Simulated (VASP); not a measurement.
# AlCo (rocksalt type) (Fm-3m) in VASP: further runs

The runs below take AlCo (rocksalt type) through single point, with PBEsol.

Everything below comes from runs of VASP 6.6.1. Logs are shortened: lines on timing, memory, paths and dates and some standing lists are left out, and cuts for length are marked.

## (1) The cell of the first run

The structure is cubic, space group Fm-3m (No. 225). The conventional cell has a = 4.394 Å, b = 4.394 Å, c = 4.394 Å, α = 90.00°, β = 90.00°, γ = 90.00°. Within 2.9 Å of Co (site symmetry m-3m) lie 6 Al at 2.20 Å. Within 2.9 Å of Al (site symmetry m-3m) lie 6 Co at 2.20 Å.

## (2) Single point, PBEsol (10.60 Å³/atom)

The input, INCAR:

```
SYSTEM = AlCo
  ALGO = Normal
  EDIFF = 1E-6
  ENCUT = 600
  GGA = PS
  GGA_COMPAT = .False.
  ISIF = 2
  ISMEAR = -1
  LASPH = .True.
  LCHARG = .False.
  LREAL = .False.
  LWAVE = .False.
  NBANDS = 13
  NELM = 120
  PREC = Accurate
  SIGMA = 0.05
```

The input, KPOINTS:

```
k-points
0
Gamma
  15 15 15
  0 0 0
```

The input, POSCAR:

```
AlCo
1.0
    0.0000000000      2.1967833811      2.1967833811
    2.1967833811      0.0000000000      2.1967833811
    2.1967833811      2.1967833811      0.0000000000
Co Al
1 1
Direct
    0.0000000000      0.0000000000      0.0000000000
    0.5000000000      0.5000000000      0.5000000000
```

Potentials or basis: VASP PAW PBE potentials, release 64 (Co, Al).

On the command line:

```console
$ cat potpaw_PBE.64/Co/POTCAR potpaw_PBE.64/Al/POTCAR > POTCAR
$ mpirun -np 1 vasp_std > vasp.out
```

OUTCAR:

```text
SYSTEM = AlCo
   EDIFF = 1E-6
   ENCUT = 600
   GGA = PS
   ISIF = 2
   ISMEAR = -1
   LASPH = .True.
   LREAL = .False.
   NELM = 120
   PREC = Accurate

 ion  position               nearest neighbor table
   1  0.000  0.000  0.000-   2 2.20   2 2.20   2 2.20   2 2.20   2 2.20   2 2.20
   2  0.500  0.500  0.500-   1 2.20   1 2.20   1 2.20   1 2.20   1 2.20   1 2.20

  LATTYP: Found a face centered cubic cell.
 ALAT       =     4.3935667622

  Lattice vectors:

 A1 = (   0.0000000000,   2.1967833811,   2.1967833811)
 A2 = (   2.1967833811,   0.0000000000,   2.1967833811)
 A3 = (   2.1967833811,   2.1967833811,   0.0000000000)

Analysis of symmetry for initial positions (statically):
=====================================================================
 Subroutine PRICEL returns:
 Original cell was already a primitive cell.

 Routine SETGRP: Setting up the symmetry group for a
 face centered cubic supercell.

 Subroutine GETGRP returns: Found 48 space group operations
 (whereof 48 operations were pure point group operations)
 out of a pool of 48 trial point group operations.

The static configuration has the point symmetry O_h .

Analysis of symmetry for dynamics (positions and initial velocities):
=====================================================================
 Subroutine PRICEL returns:
 Original cell was already a primitive cell.

 Routine SETGRP: Setting up the symmetry group for a
 face centered cubic supercell.

 Subroutine GETGRP returns: Found 48 space group operations
 (whereof 48 operations were pure point group operations)
 out of a pool of 48 trial point group operations.

The dynamic configuration has the point symmetry O_h .

 Subroutine INISYM returns: Found 48 space group operations
 (whereof 48 operations are pure point group operations),
 and found     1 'primitive' translations

----------------------------------------------------------------------------------------

                                     Primitive cell

  volume of cell :      21.2027

  direct lattice vectors                    reciprocal lattice vectors
     0.000000000  2.196783381  2.196783381    -0.227605509  0.227605509  0.227605509
     2.196783381  0.000000000  2.196783381     0.227605509 -0.227605509  0.227605509
     2.196783381  2.196783381  0.000000000     0.227605509  0.227605509 -0.227605509

  length of vectors
     3.106720851  3.106720851  3.106720851     0.394224306  0.394224306  0.394224306

  position of ions in fractional coordinates (direct lattice)
     0.000000000  0.000000000  0.000000000
     0.500000000  0.500000000  0.500000000

  ion indices of the primitive-cell ions
   primitive index   ion index
                 1           1
                 2           2

----------------------------------------------------------------------------------------

 KPOINTS: k-points

Automatic generation of k-mesh.
 Grid dimensions read from file:
 generate k-points for:   15   15   15

 Generating k-lattice:

  Cartesian coordinates                     Fractional coordinates (reciprocal lattice)
    -0.015173701  0.015173701  0.015173701     0.066666667  0.000000000  0.000000000
     0.015173701 -0.015173701  0.015173701     0.000000000  0.066666667  0.000000000
     0.015173701  0.015173701 -0.015173701     0.000000000  0.000000000  0.066666667

  Length of vectors
     0.026281620  0.026281620  0.026281620

  Shift w.r.t. Gamma in fractional coordinates (k-lattice)
     0.000000000  0.000000000  0.000000000

 Subroutine IBZKPT returns following result:
 ===========================================

 Found    120 irreducible k-points:

 Following reciprocal coordinates:
            Coordinates               Weight
  0.000000  0.000000  0.000000      1.000000
  0.066667  0.000000  0.000000      8.000000
  0.133333  0.000000  0.000000      8.000000
  0.200000  0.000000  0.000000      8.000000
  0.266667  0.000000  0.000000      8.000000
  0.333333  0.000000  0.000000      8.000000
[... 16 lines left out ...]
  0.133333  0.133333  0.000000      6.000000
  0.200000  0.133333  0.000000     24.000000
 [... further k-points ...]
   k-points           NKPTS =    120   k-points in BZ     NKDIM =    120   number of bands    NBANDS=     13
   number of dos      NEDOS =    301   number of ions     NIONS =      2
   total plane-waves  NPLWV =  21952
   dimension x,y,z NGX =    28 NGY =   28 NGZ =   28
   dimension x,y,z NGXF=    56 NGYF=   56 NGZF=   56
   ions per type =               1   1
   NGX,Y,Z   is equivalent  to a cutoff of  14.98, 14.98, 14.98 a.u.
   NGXF,Y,Z  is equivalent  to a cutoff of  29.97, 29.97, 29.97 a.u.
 SYSTEM =  AlCo
   PREC   = accura    normal or accurate (medium, high low for compatibility)
   ISTART =      0    job   : 0-new  1-cont  2-samecut
   ICHARG =      2    charge: 1-file 2-atom 10-const
   ISPIN  =      1    spin polarized calculation?
   LNONCOLLINEAR =      F non collinear calculations
   LSORBIT =      F    spin-orbit coupling
   LASPH  =      T    aspherical Exc in radial PAW
   ENCUT  =  600.0 eV  44.10 Ry    6.64 a.u.   6.20  6.20  6.20*2*pi/ulx,y,z
   NELM   =    120;   NELMIN=  2; NELMDL= -5     # of ELM steps
   EDIFF  = 0.1E-05   stopping-criterion for ELM
   LREAL  =      F    real-space projection
   EDIFFG = 0.1E-04   stopping-criterion for IOM
   NSW    =      0    number of steps for IOM
   IBRION =     -1    ionic relax: 0-MD 1-quasi-New 2-CG
   NFREE  =      0    steps in history (QN), initial steepest desc. (CG)
   ISIF   =      2    stress and relaxation
   ISYM   =      2    0-nonsym 1-usesym 2-fastsym
   POTIM  = 0.5000    time-step for ionic-motion
   TEBEG  =    0.0;   TEEND  =   0.0 temperature during run
   PSTRESS=    0.0 pullay stress
   NELECT =      12.0000    total number of electrons
   NUPDOWN=      -1.0000    fix difference up-down
   EMIN   =  10.00;   EMAX   =-10.00  energy-range for DOS
   EFERMI =   0.00;   METHOD = LEGACY
   ISMEAR =    -1;   SIGMA  =   0.05  broadening in eV -4-tet -1-fermi 0-gaus
   EFERMI_NEDOS =   21; number of points for ismear=-14 and -15
   IALGO  =     38    algorithm
   IMIX   =      4    mixing-type and parameters
     AMIX     =   0.40;   BMIX     =  1.00
     AMIX_MAG =   1.60;   BMIX_MAG =  1.00
  volume/ion in A,a.u.               =      10.60        71.54
  Fermi-wavevector in a.u.,A,eV,Ry     =   1.354164  2.558999 24.949831  1.833761
  Thomas-Fermi vector in A             =   2.481359
   LORBIT       =      0    0 simple, 1 ext, 2 COOP (PROOUT), +10 PAW based schemes
   GGA     = PS    functional components
   LHFCALC =     F    Hartree Fock is set to
   AEXX    =    0.0000 exact exchange contribution
   IVDW    =     0    specifies the selected vdW correction
   LEPSILON=     F    determine dielectric tensor
   LRPA    =     F    only Hartree local field effects (RPA)
 non-spin polarized calculation
  energy-cutoff  :      600.00
  volume of cell :       21.20
 maximum number of plane-waves:       725
 NGX is ok and might be reduce to    28

 number of electron      12.0000001 magnetization

 Free energy of the ion-electron system (eV)
  ---------------------------------------------------
  ext. energy  EPLUGINS =         0.00000000
  ---------------------------------------------------
  free energy    TOTEN  =       -10.68755862 eV

  energy without entropy =      -10.68038676  energy(sigma->0) =      -10.68397269

 E-fermi :  11.6940     XC(G=0): -12.7394

 val. band max:       11.6736737170   @ k =  -0.4000   0.3333   0.0667
 cond. band min:      11.7132416747   @ k =  -0.3333   0.4667   0.1333
 fundamental gap:      0.0395679578
 Fermi energy:        11.6940113548

 k-point     1 :       0.0000    0.0000    0.0000
  band No.  band energies     occupation
      1       0.1150      2.00000
      2       9.4329      2.00000
      3       9.4329      2.00000
      4       9.4329      2.00000
      5       9.7321      2.00000
      6       9.7321      2.00000
      7      20.9234      0.00000
      8      20.9234      0.00000
      9      20.9234      0.00000
     10      23.9739      0.00000
     11      24.3722      0.00000
     12      24.3722      0.00000
     13      24.3722      0.00000

 k-point     2 :       0.0667    0.0000    0.0000
  band No.  band energies     occupation
      1       0.2227      2.00000
      2       9.3715      2.00000
      3       9.4600      2.00000
      4       9.4600      2.00000
      5       9.7190      2.00000
      6       9.7190      2.00000
      7      20.1337      0.00000
      8      20.8709      0.00000
      9      20.8709      0.00000
     10      23.2582      0.00000
     11      24.5407      0.00000
     12      24.5407      0.00000
     13      25.8022      0.00000

 k-point     3 :       0.1333    0.0000    0.0000
  band No.  band energies     occupation
      1       0.5435      2.00000
      2       9.1909      2.00000
      3       9.4743      2.00000
      4       9.4743      2.00000
      5       9.7493      2.00000
      6       9.7493      2.00000
      7      18.4464      0.00000
      8      20.7363      0.00000
      9      20.7363      0.00000
     10      22.9816      0.00000
     11      24.9337      0.00000
     12      24.9337      0.00000
     13      27.3343      0.00000

 k-point     4 :       0.2000    0.0000    0.0000
  band No.  band energies     occupation
      1       1.0704      2.00000
      2       8.8949      2.00000
      3       9.3828      2.00000
      4       9.3828      2.00000
      5       9.9211      2.00000
      6       9.9211      2.00000
      7      16.6149      0.00000
      8      20.5556      0.00000
      9      20.5556      0.00000
     10      22.8150      0.00000
     11      24.9491      0.00000
     12      24.9491      0.00000
     13      26.8809      0.00000

 k-point     5 :       0.2667    0.0000    0.0000
  band No.  band energies     occupation
      1       1.7904      2.00000
      2       8.4712      2.00000
      3       9.2475      2.00000
      4       9.2475      2.00000
      5      10.1719      2.00000
      6      10.1719      2.00000
      7      14.9151      0.00000
      8      20.3449      0.00000
      9      20.3449      0.00000
     10      22.6127      0.00000
     11      24.2067      0.00000
     12      24.2067      0.00000
     13      27.5967      0.00000
[... 257 lines left out ...]
 k-point    22 :      -0.0667    0.0667    0.0000
  band No.  band energies     occupation
      1       0.4013      2.00000
      2       9.2777      2.00000
      3       9.4644      2.00000
      4       9.5181      2.00000
      5       9.6431      2.00000
      6       9.7744      2.00000
      7      19.5964      0.00000
      8      19.7554      0.00000
      9      21.3290      0.00000
     10      23.0963      0.00000
     11      24.4775      0.00000
     12      25.0367      0.00000
     13      26.9235      0.00000

 k-point    23 :       0.1333    0.1333    0.0000
  band No.  band energies     occupation
      1       0.6845      2.00000
      2       9.1497      2.00000
      3       9.4512      2.00000
      4       9.5906      2.00000
      5       9.5906      2.00000
      6       9.8267      2.00000
      7      19.2427      0.00000
      8      19.2427      0.00000
      9      20.7920      0.00000
     10      21.7864      0.00000
     11      24.3760      0.00000
     12      25.9793      0.00000
     13      25.9793      0.00000

 k-point    24 :       0.2000    0.1333    0.0000
  band No.  band energies     occupation
      1       1.0694      2.00000
      2       8.9704      2.00000
      3       9.2817      2.00000
      4       9.6092      2.00000
      5       9.7264      2.00000
      6       9.9415      2.00000
      7      17.9095      0.00000
      8      18.6904      0.00000
      9      20.9682      0.00000
     10      21.8915      0.00000
     11      22.8851      0.00000
     12      26.2662      0.00000
     13      26.5225      0.00000

 [... further k-points ...]

------------------------ aborting loop because EDIFF is reached ----------------------------------------

  FORCE on cell =-STRESS in cart. coord.  units (eV):
  Direction    XX          YY          ZZ          XY          YZ          ZX
  --------------------------------------------------------------------------------------
  -------------------------------------------------------------------------------------
  Total        6.1974176      6.1974176      6.1974176     -0.0000000      0.0000000      0.0000000
  in kB      468.3059188    468.3059188    468.3059188     -0.0000000      0.0000000      0.0000000
  external PRESSURE =     468.3059188 kB  Pullay stress =       0.0000000 kB

 VOLUME and BASIS-vectors are now :
 -----------------------------------------------------------------------------
  energy-cutoff  :      600.00
  volume of cell :       21.20
      direct lattice vectors                 reciprocal lattice vectors
     0.000000000  2.196783381  2.196783381    -0.227605509  0.227605509  0.227605509
     2.196783381  0.000000000  2.196783381     0.227605509 -0.227605509  0.227605509
     2.196783381  2.196783381  0.000000000     0.227605509  0.227605509 -0.227605509

 POSITION                                       TOTAL-FORCE (eV/Angst)
 -----------------------------------------------------------------------------------
      0.00000      0.00000      0.00000         0.000000      0.000000      0.000000
      2.19678      2.19678      2.19678        -0.000000     -0.000000     -0.000000
 -----------------------------------------------------------------------------------
    total drift:                               -0.000000     -0.000000      0.000000

  FREE ENERGIE OF THE ION-ELECTRON SYSTEM (eV)
  ---------------------------------------------------
  free  energy   TOTEN  =       -10.6875586245 eV

  energy  without entropy=      -10.6803867595  energy(sigma->0) =      -10.68397269
```

It used 49 s of CPU time on 1 thread of Intel Xeon 8481C (shared host).

What came out:

```
Free energy            : -10.6876 eV
Pressure               : 46.8 GPa
Band gap on the k mesh : zero (bands 6 and 7 overlap by 0.12 eV)
```

Caveat: the cell stands under pressure; the PAW data sets were made with another functional, which shifts forces and pressure a little; the run has no spin polarisation.

(Part 1 of 2 ends here.)

The gap in the log of VASP goes by the Fermi energy; the results here count the filled bands.